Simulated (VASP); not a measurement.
# Mn2ZnAs2 in VASP: single point with PBE

Aim: the single point of Mn2ZnAs2 with PBE.

Program: VASP 6.6.1. These are calculated values, not measurements. Logs are shortened: lines on timing, memory, paths and dates and some standing lists are left out, and cuts for length are marked.

### 1 The cell of the first run

The typed cell holds 5 atoms: a = 4.155 Å, b = 4.155 Å, c = 6.662 Å, α = 90.00°, β = 90.00°, γ = 120.00°.

### 2 Single point, PBE

INCAR reads:

```
SYSTEM = Mn2ZnAs2
PREC = Accurate
ENCUT = 520
EDIFF = 1E-6
ISMEAR = 0
SIGMA = 0.059
LREAL = .FALSE.
LASPH = .TRUE.
NELM = 60
ALGO = Normal
ISIF = 2
LWAVE = .FALSE.
LCHARG = .FALSE.
GGA = PE
NBANDS = 32
```

KPOINTS reads:

```
Automatic mesh
0
G
  9 9 5
  0 0 0
```

POSCAR reads:

```
Mn2ZnAs2
1.0
    4.1552510000      0.0000000000      0.0000000000
   -2.0776250000      3.5985540000      0.0000000000
    0.0000000000      0.0000000000      6.6621870000
Mn As Zn
2 2 1
Direct
    0.3333000000      0.6667000000      0.3694400000
    0.6667000000      0.3333000000      0.6305600000
    0.3333000000      0.6667000000      0.7679300000
    0.6667000000      0.3333000000      0.2320700000
    0.0000000000      0.0000000000      0.0000000000
```

Potentials or basis: VASP PAW PBE potentials, release 64 (Mn_pv, As, Zn).

Launch:

```console
> cat potpaw_PBE.64/Mn_pv/POTCAR potpaw_PBE.64/As/POTCAR potpaw_PBE.64/Zn/POTCAR > POTCAR
> mpirun -np 1 vasp_std > vasp.out
```

OUTCAR:

```text
SYSTEM = Mn2ZnAs2
   PREC = Accurate
   ENCUT = 520
   EDIFF = 1E-6
   ISMEAR = 0
   LREAL = .FALSE.
   LASPH = .TRUE.
   NELM = 60
   ISIF = 2
   GGA = PE

 ion  position               nearest neighbor table
   1  0.333  0.667  0.369-   4 2.57   4 2.57   4 2.57   3 2.65   2 2.96   2 2.96   2 2.96
   2  0.667  0.333  0.631-   3 2.57   3 2.57   3 2.57   4 2.65   1 2.96   1 2.96   1 2.96
   3  0.333  0.667  0.768-   2 2.57   2 2.57   2 2.57   1 2.65   5 2.85   5 2.85   5 2.85
   4  0.667  0.333  0.232-   1 2.57   1 2.57   1 2.57   2 2.65   5 2.85   5 2.85   5 2.85
   5  0.000  0.000  0.000-   3 2.85   4 2.85   4 2.85   3 2.85   4 2.85   3 2.85

  LATTYP: Found a hexagonal cell.
 ALAT       =     4.1552510000
 C/A-ratio  =     1.6033175854

  Lattice vectors:

 A1 = (   4.1552510000,   0.0000000000,   0.0000000000)
 A2 = (  -2.0776250000,   3.5985540000,   0.0000000000)
 A3 = (   0.0000000000,   0.0000000000,   6.6621870000)

Analysis of symmetry for initial positions (statically):
=====================================================================
 Subroutine PRICEL returns:
 Original cell was already a primitive cell.

 Routine SETGRP: Setting up the symmetry group for a
 hexagonal supercell.

 Subroutine GETGRP returns: Found  4 space group operations
 (whereof  4 operations were pure point group operations)
 out of a pool of 24 trial point group operations.

The static configuration has the point symmetry C_2h.

Analysis of symmetry for dynamics (positions and initial velocities):
=====================================================================
 Subroutine PRICEL returns:
 Original cell was already a primitive cell.

 Routine SETGRP: Setting up the symmetry group for a
 hexagonal supercell.

 Subroutine GETGRP returns: Found  4 space group operations
 (whereof  4 operations were pure point group operations)
 out of a pool of 24 trial point group operations.

The dynamic configuration has the point symmetry C_2h.

 Subroutine INISYM returns: Found  4 space group operations
 (whereof  4 operations are pure point group operations),
 and found     1 'primitive' translations

----------------------------------------------------------------------------------------

                                     Primitive cell

  volume of cell :      99.6190

  direct lattice vectors                    reciprocal lattice vectors
     4.155251000  0.000000000  0.000000000     0.240659349  0.138944665  0.000000000
    -2.077625000  3.598554000  0.000000000     0.000000000  0.277889397  0.000000000
     0.000000000  0.000000000  6.662187000     0.000000000  0.000000000  0.150100860

  length of vectors
     4.155251000  4.155251681  6.662187000     0.277889442  0.277889397  0.150100860

  position of ions in fractional coordinates (direct lattice)
     0.333300000  0.666700000  0.369440000
     0.666700000  0.333300000  0.630560000
     0.333300000  0.666700000  0.767930000
     0.666700000  0.333300000  0.232070000
     0.000000000  0.000000000  0.000000000

  ion indices of the primitive-cell ions
   primitive index   ion index
                 1           1
                 2           2
                 3           3
                 4           4
                 5           5

----------------------------------------------------------------------------------------

 KPOINTS: Automatic mesh

Automatic generation of k-mesh.
 Grid dimensions read from file:
 generate k-points for:    9    9    5

 Generating k-lattice:

  Cartesian coordinates                     Fractional coordinates (reciprocal lattice)
     0.026739928  0.015438296  0.000000000     0.111111111  0.000000000  0.000000000
     0.000000000  0.030876600  0.000000000     0.000000000  0.111111111  0.000000000
     0.000000000  0.000000000  0.030020172     0.000000000  0.000000000  0.200000000

  Length of vectors
     0.030876605  0.030876600  0.030020172

  Shift w.r.t. Gamma in fractional coordinates (k-lattice)
     0.000000000  0.000000000  0.000000000

 Subroutine IBZKPT returns following result:
 ===========================================

 Found    115 irreducible k-points:

 Following reciprocal coordinates:
            Coordinates               Weight
  0.000000  0.000000  0.000000      1.000000
  0.111111 -0.000000  0.000000      4.000000
 -0.111111  0.111111  0.000000      2.000000
  0.222222 -0.000000  0.000000      4.000000
 -0.222222  0.222222  0.000000      2.000000
  0.333333  0.000000  0.000000      4.000000
[... 16 lines left out ...]
 -0.222222 -0.444444  0.000000      4.000000
  0.444444  0.333333  0.000000      4.000000
 [... further k-points ...]
   k-points           NKPTS =    115   k-points in BZ     NKDIM =    115   number of bands    NBANDS=     32
   number of dos      NEDOS =    301   number of ions     NIONS =      5
   total plane-waves  NPLWV =  51200
   dimension x,y,z NGX =    32 NGY =   32 NGZ =   50
   dimension x,y,z NGXF=    64 NGYF=   64 NGZF=  100
   ions per type =               2   2   1
   NGX,Y,Z   is equivalent  to a cutoff of  12.80, 12.80, 12.48 a.u.
   NGXF,Y,Z  is equivalent  to a cutoff of  25.61, 25.61, 24.95 a.u.
 SYSTEM =  Mn2ZnAs2
   PREC   = accura    normal or accurate (medium, high low for compatibility)
   ISTART =      0    job   : 0-new  1-cont  2-samecut
   ICHARG =      2    charge: 1-file 2-atom 10-const
   ISPIN  =      1    spin polarized calculation?
   LNONCOLLINEAR =      F non collinear calculations
   LSORBIT =      F    spin-orbit coupling
   LASPH  =      T    aspherical Exc in radial PAW
   ENCUT  =  520.0 eV  38.22 Ry    6.18 a.u.   7.73  7.73 12.39*2*pi/ulx,y,z
   NELM   =     60;   NELMIN=  2; NELMDL= -5     # of ELM steps
   EDIFF  = 0.1E-05   stopping-criterion for ELM
   LREAL  =      F    real-space projection
   EDIFFG = 0.1E-04   stopping-criterion for IOM
   NSW    =      0    number of steps for IOM
   IBRION =     -1    ionic relax: 0-MD 1-quasi-New 2-CG
   NFREE  =      0    steps in history (QN), initial steepest desc. (CG)
   ISIF   =      2    stress and relaxation
   ISYM   =      2    0-nonsym 1-usesym 2-fastsym
   POTIM  = 0.5000    time-step for ionic-motion
   TEBEG  =    0.0;   TEEND  =   0.0 temperature during run
   PSTRESS=    0.0 pullay stress
   NELECT =      48.0000    total number of electrons
   NUPDOWN=      -1.0000    fix difference up-down
   EMIN   =  10.00;   EMAX   =-10.00  energy-range for DOS
   EFERMI =   0.00;   METHOD = LEGACY
   ISMEAR =     0;   SIGMA  =   0.06  broadening in eV -4-tet -1-fermi 0-gaus
   EFERMI_NEDOS =   21; number of points for ismear=-14 and -15
   IALGO  =     38    algorithm
   IMIX   =      4    mixing-type and parameters
     AMIX     =   0.40;   BMIX     =  1.00
     AMIX_MAG =   1.60;   BMIX_MAG =  1.00
  volume/ion in A,a.u.               =      19.92       134.45
  Fermi-wavevector in a.u.,A,eV,Ry     =   1.283437  2.425344 22.411658  1.647210
  Thomas-Fermi vector in A             =   2.415690
   LORBIT       =      0    0 simple, 1 ext, 2 COOP (PROOUT), +10 PAW based schemes
   GGA     = PE    functional components
   LHFCALC =     F    Hartree Fock is set to
   AEXX    =    0.0000 exact exchange contribution
   IVDW    =     0    specifies the selected vdW correction
   LEPSILON=     F    determine dielectric tensor
   LRPA    =     F    only Hartree local field effects (RPA)
 non-spin polarized calculation
 Gauss-broadening in eV      SIGMA  =   0.06
  energy-cutoff  :      520.00
  volume of cell :       99.62
 maximum number of plane-waves:      2713
   NGX = 15   NGY = 15   NGZ = 25

 number of electron      48.0000015 magnetization

 Free energy of the ion-electron system (eV)
  ---------------------------------------------------
  ext. energy  EPLUGINS =         0.00000000
  ---------------------------------------------------
  free energy    TOTEN  =       -25.64856953 eV

  energy without entropy =      -25.62643190  energy(sigma->0) =      -25.63750071

 E-fermi :   4.1526     XC(G=0): -10.3329

 val. band max:        4.1524359658   @ k =   0.4444  -0.0000   0.2000
 cond. band min:       4.1530781537   @ k =  -0.4444   0.4444   0.2000
 fundamental gap:      0.0006421879
 Fermi energy:         4.1525607942

 k-point     1 :       0.0000    0.0000    0.0000
  band No.  band energies     occupation
      1     -43.6077      2.00000
      2     -43.6077      2.00000
      3     -43.5824      2.00000
      4     -43.5824      2.00000
      5     -43.5138      2.00000
      6     -43.4878      2.00000
[... 24 lines left out ...]
     31       7.2260      0.00000
     32       9.2030      0.00000

 k-point     2 :       0.1111   -0.0000    0.0000
  band No.  band energies     occupation
      1     -43.6081      2.00000
      2     -43.6076      2.00000
      3     -43.5836      2.00000
      4     -43.5821      2.00000
      5     -43.5126      2.00000
      6     -43.4882      2.00000
[... 24 lines left out ...]
     31       7.6519      0.00000
     32       8.4895      0.00000

 k-point     3 :      -0.1111    0.1111    0.0000
  band No.  band energies     occupation
      1     -43.6081      2.00000
      2     -43.6076      2.00000
      3     -43.5836      2.00000
      4     -43.5821      2.00000
      5     -43.5126      2.00000
      6     -43.4882      2.00000
[... 24 lines left out ...]
     31       7.6518      0.00000
     32       8.4899      0.00000

 k-point     4 :       0.2222   -0.0000    0.0000
  band No.  band energies     occupation
      1     -43.6090      2.00000
      2     -43.6074      2.00000
      3     -43.5866      2.00000
      4     -43.5814      2.00000
      5     -43.5095      2.00000
      6     -43.4893      2.00000
[... 654 lines left out ...]
     31       9.1945      0.00000
     32       9.6068      0.00000

 k-point    23 :      -0.2222   -0.4444    0.0000
  band No.  band energies     occupation
      1     -43.6122      2.00000
      2     -43.6030      2.00000
      3     -43.5958      2.00000
      4     -43.5795      2.00000
      5     -43.5003      2.00000
      6     -43.4948      2.00000
[... 24 lines left out ...]
     31       9.1943      0.00000
     32       9.6069      0.00000

 k-point    24 :       0.4444    0.3333    0.0000
  band No.  band energies     occupation
      1     -43.6122      2.00000
      2     -43.6030      2.00000
      3     -43.5959      2.00000
      4     -43.5795      2.00000
      5     -43.5003      2.00000
      6     -43.4948      2.00000
[... 24 lines left out ...]
     31       9.1946      0.00000
     32       9.6068      0.00000

 [... further k-points ...]

------------------------ aborting loop because EDIFF is reached ----------------------------------------

  FORCE on cell =-STRESS in cart. coord.  units (eV):
  Direction    XX          YY          ZZ          XY          YZ          ZX
  --------------------------------------------------------------------------------------
  -------------------------------------------------------------------------------------
  Total      -10.2071377    -10.2058950    -11.9015252      0.0010801     -0.0009859      0.0017075
  in kB     -164.1619309   -164.1419438   -191.4128536      0.0173714     -0.0158556      0.0274614
  external PRESSURE =    -173.2389095 kB  Pullay stress =       0.0000000 kB

 VOLUME and BASIS-vectors are now :
 -----------------------------------------------------------------------------
  energy-cutoff  :      520.00
  volume of cell :       99.62
      direct lattice vectors                 reciprocal lattice vectors
     4.155251000  0.000000000  0.000000000     0.240659349  0.138944665  0.000000000
    -2.077625000  3.598554000  0.000000000     0.000000000  0.277889397  0.000000000
     0.000000000  0.000000000  6.662187000     0.000000000  0.000000000  0.150100860

 POSITION                                       TOTAL-FORCE (eV/Angst)
 -----------------------------------------------------------------------------------
     -0.00021      2.39916      2.46128         0.001382     -0.000798      0.860612
      2.07783      1.19940      4.20091        -0.001382      0.000798     -0.860612
     -0.00021      2.39916      5.11609         0.001248     -0.000720     -2.007919
      2.07783      1.19940      1.54609        -0.001248      0.000720      2.007919
      0.00000      0.00000      0.00000        -0.000000      0.000000      0.000000
 -----------------------------------------------------------------------------------
    total drift:                               -0.000000      0.000000      0.000000

  FREE ENERGIE OF THE ION-ELECTRON SYSTEM (eV)
  ---------------------------------------------------
  free  energy   TOTEN  =       -25.6485695289 eV

  energy  without entropy=      -25.6264318953  energy(sigma->0) =      -25.63750071
```

Wall time 7.2 min (1 thread of AMD EPYC 7R13, shared host); peak memory 0.44 GiB.

Results:

```yaml
Free_energy: -25.6486 eV
Pressure: -17.3 GPa
Largest_force: 2.008 eV/Å
Band_gap_on_the_k_mesh: zero (bands 24 and 25 overlap by 0.20 eV)
```

Forces in eV/Å, atoms in the order of the input:
```
Mn   0.001 -0.001  0.861
Mn  -0.001  0.001 -0.861
As   0.001 -0.001 -2.008
As  -0.001  0.001  2.008
Zn   0.000  0.000  0.000
```

Stress tensor (GPa, compression positive):
```
-16.42   0.00   0.00
  0.00 -16.41   0.00
  0.00   0.00 -19.14
```

Levels at points of the mesh, in eV from the Fermi level:
```csv
k point,band 21,band 22,band 23,band 24,band 25,band 26,band 27,band 28
"(0.00, 0.00, 0.00)",-0.84,0.02,0.02,0.02,0.54,1.67,1.79,1.79
```

Caveat: the cell stands under tension; the run has no spin polarisation; forces of over 1 eV/Å act on the atoms, so gaps and moduli don't describe the material at rest.
